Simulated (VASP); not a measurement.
# MnS (Fm-3m) in VASP: notebook

The runs below take MnS through single point, with PBE.

Program: VASP 6.6.1. These are calculated values, not measurements. Logs are shortened: lines on timing, memory, paths and dates and some standing lists are left out, and cuts for length are marked.

### Step 1. The cell of the first run

Symmetry: Fm-3m, No. 225, cubic system. Conventional cell: a = 5.240 Å, b = 5.240 Å, c = 5.240 Å, α = 90.00°, β = 90.00°, γ = 90.00°. Mn (site symmetry m-3m) has 6 S at 2.62 Å within 3.5 Å. S (site symmetry m-3m) has 6 Mn at 2.62 Å within 3.5 Å.

### Step 2. Single point, PBE

File INCAR:

```
SYSTEM = MnS
ALGO = Normal ; EDIFF = 1E-7
ENCUT = 520 ; GGA = PE
ISIF = 2 ; ISMEAR = -1
LASPH = .True. ; LCHARG = .False.
LREAL = .False. ; LWAVE = .False.
NBANDS = 16 ; NELM = 60
PREC = Accurate ; SIGMA = 0.05
```

File KPOINTS:

```
k-points
0
Gamma
  7 7 7
  0 0 0
```

File POSCAR:

```
MnS
1.0
    0.0000000000      2.6200000000      2.6200000000
    2.6200000000      0.0000000000      2.6200000000
    2.6200000000      2.6200000000      0.0000000000
Mn S
1 1
Direct
    0.0000000000      0.0000000000      0.0000000000
    0.5000000000      0.5000000000      0.5000000000
```

Potentials or basis: VASP PAW PBE potentials, release 64 (Mn_pv, S).

The run is started by

```console
$ cat potpaw_PBE.64/Mn_pv/POTCAR potpaw_PBE.64/S/POTCAR > POTCAR
$ mpirun -np 1 vasp_std > vasp.out
```

OUTCAR:

```text
SYSTEM = MnS
   EDIFF = 1E-7
   ENCUT = 520
   GGA = PE
   ISIF = 2
   ISMEAR = -1
   LASPH = .True.
   LREAL = .False.
   NELM = 60
   PREC = Accurate

 ion  position               nearest neighbor table
   1  0.000  0.000  0.000-   2 2.62   2 2.62   2 2.62   2 2.62   2 2.62   2 2.62
   2  0.500  0.500  0.500-   1 2.62   1 2.62   1 2.62   1 2.62   1 2.62   1 2.62

  LATTYP: Found a face centered cubic cell.
 ALAT       =     5.2400000000

  Lattice vectors:

 A1 = (   0.0000000000,   2.6200000000,   2.6200000000)
 A2 = (   2.6200000000,   0.0000000000,   2.6200000000)
 A3 = (   2.6200000000,   2.6200000000,   0.0000000000)

Analysis of symmetry for initial positions (statically):
=====================================================================
 Subroutine PRICEL returns:
 Original cell was already a primitive cell.

 Routine SETGRP: Setting up the symmetry group for a
 face centered cubic supercell.

 Subroutine GETGRP returns: Found 48 space group operations
 (whereof 48 operations were pure point group operations)
 out of a pool of 48 trial point group operations.

The static configuration has the point symmetry O_h .

Analysis of symmetry for dynamics (positions and initial velocities):
=====================================================================
 Subroutine PRICEL returns:
 Original cell was already a primitive cell.

 Routine SETGRP: Setting up the symmetry group for a
 face centered cubic supercell.

 Subroutine GETGRP returns: Found 48 space group operations
 (whereof 48 operations were pure point group operations)
 out of a pool of 48 trial point group operations.

The dynamic configuration has the point symmetry O_h .

 Subroutine INISYM returns: Found 48 space group operations
 (whereof 48 operations are pure point group operations),
 and found     1 'primitive' translations

----------------------------------------------------------------------------------------

                                     Primitive cell

  volume of cell :      35.9695

  direct lattice vectors                    reciprocal lattice vectors
     0.000000000  2.620000000  2.620000000    -0.190839695  0.190839695  0.190839695
     2.620000000  0.000000000  2.620000000     0.190839695 -0.190839695  0.190839695
     2.620000000  2.620000000  0.000000000     0.190839695  0.190839695 -0.190839695

  length of vectors
     3.705239533  3.705239533  3.705239533     0.330544047  0.330544047  0.330544047

  position of ions in fractional coordinates (direct lattice)
     0.000000000  0.000000000  0.000000000
     0.500000000  0.500000000  0.500000000

  ion indices of the primitive-cell ions
   primitive index   ion index
                 1           1
                 2           2

----------------------------------------------------------------------------------------

 KPOINTS: k-points

Automatic generation of k-mesh.
 Grid dimensions read from file:
 generate k-points for:    7    7    7

 Generating k-lattice:

  Cartesian coordinates                     Fractional coordinates (reciprocal lattice)
    -0.027262814  0.027262814  0.027262814     0.142857143  0.000000000  0.000000000
     0.027262814 -0.027262814  0.027262814     0.000000000  0.142857143  0.000000000
     0.027262814  0.027262814 -0.027262814     0.000000000  0.000000000  0.142857143

  Length of vectors
     0.047220578  0.047220578  0.047220578

  Shift w.r.t. Gamma in fractional coordinates (k-lattice)
     0.000000000  0.000000000  0.000000000

 Subroutine IBZKPT returns following result:
 ===========================================

 Found     20 irreducible k-points:

 Following reciprocal coordinates:
            Coordinates               Weight
  0.000000  0.000000  0.000000      1.000000
  0.142857  0.000000  0.000000      8.000000
  0.285714  0.000000  0.000000      8.000000
  0.428571  0.000000  0.000000      8.000000
  0.142857  0.142857  0.000000      6.000000
  0.285714  0.142857  0.000000     24.000000
[... 12 lines left out ...]
 -0.428571  0.428571  0.142857     24.000000
 -0.285714  0.428571  0.142857     24.000000
   k-points           NKPTS =     20   k-points in BZ     NKDIM =     20   number of bands    NBANDS=     16
   number of dos      NEDOS =    301   number of ions     NIONS =      2
   total plane-waves  NPLWV =  21952
   dimension x,y,z NGX =    28 NGY =   28 NGZ =   28
   dimension x,y,z NGXF=    56 NGYF=   56 NGZF=   56
   ions per type =               1   1
   NGX,Y,Z   is equivalent  to a cutoff of  12.56, 12.56, 12.56 a.u.
   NGXF,Y,Z  is equivalent  to a cutoff of  25.13, 25.13, 25.13 a.u.
 SYSTEM =  MnS
   PREC   = accura    normal or accurate (medium, high low for compatibility)
   ISTART =      0    job   : 0-new  1-cont  2-samecut
   ICHARG =      2    charge: 1-file 2-atom 10-const
   ISPIN  =      1    spin polarized calculation?
   LNONCOLLINEAR =      F non collinear calculations
   LSORBIT =      F    spin-orbit coupling
   LASPH  =      T    aspherical Exc in radial PAW
   ENCUT  =  520.0 eV  38.22 Ry    6.18 a.u.   6.89  6.89  6.89*2*pi/ulx,y,z
   NELM   =     60;   NELMIN=  2; NELMDL= -5     # of ELM steps
   EDIFF  = 0.1E-06   stopping-criterion for ELM
   LREAL  =      F    real-space projection
   EDIFFG = 0.1E-05   stopping-criterion for IOM
   NSW    =      0    number of steps for IOM
   IBRION =     -1    ionic relax: 0-MD 1-quasi-New 2-CG
   NFREE  =      0    steps in history (QN), initial steepest desc. (CG)
   ISIF   =      2    stress and relaxation
   ISYM   =      2    0-nonsym 1-usesym 2-fastsym
   POTIM  = 0.5000    time-step for ionic-motion
   TEBEG  =    0.0;   TEEND  =   0.0 temperature during run
   PSTRESS=    0.0 pullay stress
   NELECT =      19.0000    total number of electrons
   NUPDOWN=      -1.0000    fix difference up-down
   EMIN   =  10.00;   EMAX   =-10.00  energy-range for DOS
   EFERMI =   0.00;   METHOD = LEGACY
   ISMEAR =    -1;   SIGMA  =   0.05  broadening in eV -4-tet -1-fermi 0-gaus
   EFERMI_NEDOS =   21; number of points for ismear=-14 and -15
   IALGO  =     38    algorithm
   IMIX   =      4    mixing-type and parameters
     AMIX     =   0.40;   BMIX     =  1.00
     AMIX_MAG =   1.60;   BMIX_MAG =  1.00
  volume/ion in A,a.u.               =      17.98       121.37
  Fermi-wavevector in a.u.,A,eV,Ry     =   1.323370  2.500807 23.828008  1.751309
  Thomas-Fermi vector in A             =   2.452983
   LORBIT       =      0    0 simple, 1 ext, 2 COOP (PROOUT), +10 PAW based schemes
   GGA     = PE    functional components
   LHFCALC =     F    Hartree Fock is set to
   AEXX    =    0.0000 exact exchange contribution
   IVDW    =     0    specifies the selected vdW correction
   LEPSILON=     F    determine dielectric tensor
   LRPA    =     F    only Hartree local field effects (RPA)
 non-spin polarized calculation
  energy-cutoff  :      520.00
  volume of cell :       35.97
 maximum number of plane-waves:       984
   NGX = 13   NGY = 13   NGZ = 13

 number of electron      18.9999984 magnetization

 Free energy of the ion-electron system (eV)
  ---------------------------------------------------
  ext. energy  EPLUGINS =         0.00000000
  ---------------------------------------------------
  free energy    TOTEN  =       -11.83360621 eV

  energy without entropy =      -11.74870965  energy(sigma->0) =      -11.79115793

 E-fermi :   5.8446     XC(G=0): -10.6408

 val. band max:        5.8208545927   @ k =  -0.2857   0.1429   0.0000
 cond. band min:       5.8472224889   @ k =  -0.4286   0.4286   0.0000
 fundamental gap:      0.0263678962
 Fermi energy:         5.8445949553

 k-point     1 :       0.0000    0.0000    0.0000
  band No.  band energies     occupation
      1     -41.9361      2.00000
      2     -41.9361      2.00000
      3     -41.9361      2.00000
      4      -8.3223      2.00000
      5       4.2142      2.00000
      6       4.2142      2.00000
[... 8 lines left out ...]
     15      15.3191      0.00000
     16      15.3191      0.00000

 k-point     2 :       0.1429    0.0000    0.0000
  band No.  band energies     occupation
      1     -41.9378      2.00000
      2     -41.9364      2.00000
      3     -41.9364      2.00000
      4      -8.1394      2.00000
      5       2.8877      2.00000
      6       3.5056      2.00000
[... 8 lines left out ...]
     15      15.0736      0.00000
     16      15.0736      0.00000

 k-point     3 :       0.2857    0.0000    0.0000
  band No.  band energies     occupation
      1     -41.9414      2.00000
      2     -41.9369      2.00000
      3     -41.9369      2.00000
      4      -7.6724      2.00000
      5       1.0435      2.00000
      6       2.7589      2.00000
[... 8 lines left out ...]
     15      13.5468      0.00000
     16      13.6667      0.00000

 k-point     4 :       0.4286    0.0000    0.0000
  band No.  band energies     occupation
      1     -41.9443      2.00000
      2     -41.9373      2.00000
      3     -41.9373      2.00000
      4      -7.2150      2.00000
      5      -0.1826      2.00000
      6       2.3563      2.00000
[... 8 lines left out ...]
     15      12.3166      0.00000
     16      14.8843      0.00000

 k-point     5 :       0.1429    0.1429    0.0000
  band No.  band energies     occupation
      1     -41.9376      2.00000
      2     -41.9368      2.00000
      3     -41.9368      2.00000
      4      -8.0836      2.00000
      5       2.5282      2.00000
      6       3.6355      2.00000
[... 8 lines left out ...]
     15      14.4413      0.00000
     16      15.1437      0.00000

 k-point     6 :       0.2857    0.1429    0.0000
  band No.  band energies     occupation
      1     -41.9403      2.00000
      2     -41.9374      2.00000
      3     -41.9372      2.00000
      4      -7.7238      2.00000
      5       1.4031      2.00000
      6       2.8282      2.00000
[... 8 lines left out ...]
     15      13.4805      0.00000
     16      14.7154      0.00000

 k-point     7 :       0.4286    0.1429    0.0000
  band No.  band energies     occupation
      1     -41.9433      2.00000
      2     -41.9380      2.00000
      3     -41.9378      2.00000
      4      -7.2650      2.00000
      5       0.2738      2.00000
      6       2.1907      2.00000
[... 8 lines left out ...]
     15      13.6192      0.00000
     16      14.3035      0.00000

 k-point     8 :      -0.4286    0.1429    0.0000
  band No.  band energies     occupation
      1     -41.9441      2.00000
      2     -41.9385      2.00000
      3     -41.9376      2.00000
      4      -7.0957      2.00000
      5      -0.0990      2.00000
      6       2.0411      2.00000
[... 8 lines left out ...]
     15      12.8210      0.00000
     16      14.8721      0.00000

 k-point     9 :      -0.2857    0.1429    0.0000
  band No.  band energies     occupation
      1     -41.9424      2.00000
      2     -41.9384      2.00000
      3     -41.9371      2.00000
      4      -7.4027      2.00000
      5       0.5877      2.00000
      6       2.3541      2.00000
[... 8 lines left out ...]
     15      13.0079      0.00000
     16      13.7004      0.00000
[... 96 lines left out ...]
 k-point    15 :       0.4286    0.4286    0.0000
  band No.  band energies     occupation
      1     -41.9436      2.00000
      2     -41.9393      2.00000
      3     -41.9393      2.00000
      4      -7.0721      2.00000
      5       0.5665      2.00000
      6       2.8093      2.00000
[... 8 lines left out ...]
     15      16.0117      0.00000
     16      17.7862      0.00000

 k-point    16 :      -0.4286    0.4286    0.0000
  band No.  band energies     occupation
      1     -41.9435      2.00000
      2     -41.9401      2.00000
      3     -41.9392      2.00000
      4      -6.9789      2.00000
      5       0.6607      2.00000
      6       2.0070      2.00000
[... 8 lines left out ...]
     15      15.6659      0.00000
     16      17.0760      0.00000

 k-point    17 :       0.4286    0.2857    0.1429
  band No.  band energies     occupation
      1     -41.9419      2.00000
      2     -41.9389      2.00000
      3     -41.9376      2.00000
      4      -7.3763      2.00000
      5       0.8002      2.00000
      6       2.3911      2.00000
[... 8 lines left out ...]
     15      13.0025      0.00000
     16      15.0883      0.00000

 k-point    18 :      -0.4286    0.2857    0.1429
  band No.  band energies     occupation
      1     -41.9431      2.00000
      2     -41.9399      2.00000
      3     -41.9382      2.00000
      4      -7.0598      2.00000
      5       0.4014      2.00000
      6       1.7601      2.00000
[... 8 lines left out ...]
     15      13.6852      0.00000
     16      14.5975      0.00000

 k-point    19 :      -0.4286    0.4286    0.1429
  band No.  band energies     occupation
      1     -41.9430      2.00000
      2     -41.9401      2.00000
      3     -41.9392      2.00000
      4      -7.0060      2.00000
      5       0.7058      2.00000
      6       2.0375      2.00000
[... 8 lines left out ...]
     15      14.2195      0.00000
     16      16.0072      0.00000

 k-point    20 :      -0.2857    0.4286    0.1429
  band No.  band energies     occupation
      1     -41.9420      2.00000
      2     -41.9416      2.00000
      3     -41.9391      2.00000
      4      -6.9413      2.00000
      5       1.0739      2.00000
      6       1.1403      2.00000
[... 8 lines left out ...]
     15      14.0174      0.00000
     16      14.2823      0.00000

------------------------ aborting loop because EDIFF is reached ----------------------------------------

  FORCE on cell =-STRESS in cart. coord.  units (eV):
  Direction    XX          YY          ZZ          XY          YZ          ZX
  --------------------------------------------------------------------------------------
  -------------------------------------------------------------------------------------
  Total       -5.2894671     -5.2894671     -5.2894671      0.0000000     -0.0000000     -0.0000000
  in kB     -235.6072389   -235.6072389   -235.6072389      0.0000000     -0.0000000     -0.0000000
  external PRESSURE =    -235.6072389 kB  Pullay stress =       0.0000000 kB

 VOLUME and BASIS-vectors are now :
 -----------------------------------------------------------------------------
  energy-cutoff  :      520.00
  volume of cell :       35.97
      direct lattice vectors                 reciprocal lattice vectors
     0.000000000  2.620000000  2.620000000    -0.190839695  0.190839695  0.190839695
     2.620000000  0.000000000  2.620000000     0.190839695 -0.190839695  0.190839695
     2.620000000  2.620000000  0.000000000     0.190839695  0.190839695 -0.190839695

 POSITION                                       TOTAL-FORCE (eV/Angst)
 -----------------------------------------------------------------------------------
      0.00000      0.00000      0.00000        -0.000000     -0.000000     -0.000000
      2.62000      2.62000      2.62000         0.000000      0.000000      0.000000
 -----------------------------------------------------------------------------------
    total drift:                               -0.000000      0.000000      0.000000

  FREE ENERGIE OF THE ION-ELECTRON SYSTEM (eV)
  ---------------------------------------------------
  free  energy   TOTEN  =       -11.8336062070 eV

  energy  without entropy=      -11.7487096542  energy(sigma->0) =      -11.79115793
```

It took 16 s on 1 thread of AMD EPYC 9R14 (Zen 4), shared host; peak memory 0.12 GiB.

Results:

- Free energy: -11.8336 eV
- Pressure: -23.6 GPa
- Band gap on the k mesh: zero (an odd number of electrons rules out a gap without spin polarisation)

Levels at points of the mesh, in eV from the Fermi level:
| k point | band 6 | band 7 | band 8 | band 9 | band 10 | band 11 | band 12 | band 13 |
| --- | --- | --- | --- | --- | --- | --- | --- | --- |
| (0.00, 0.00, 0.00) | -1.63 | -1.63 | -0.83 | -0.83 | -0.83 | -0.75 | -0.75 | 2.48 |

Caveat: the cell stands under tension; the run has no spin polarisation; semilocal functionals often make such compounds metallic where correlation or magnetic order opens a gap, which also shifts bond lengths.

(Part 1 of 2 ends here.)
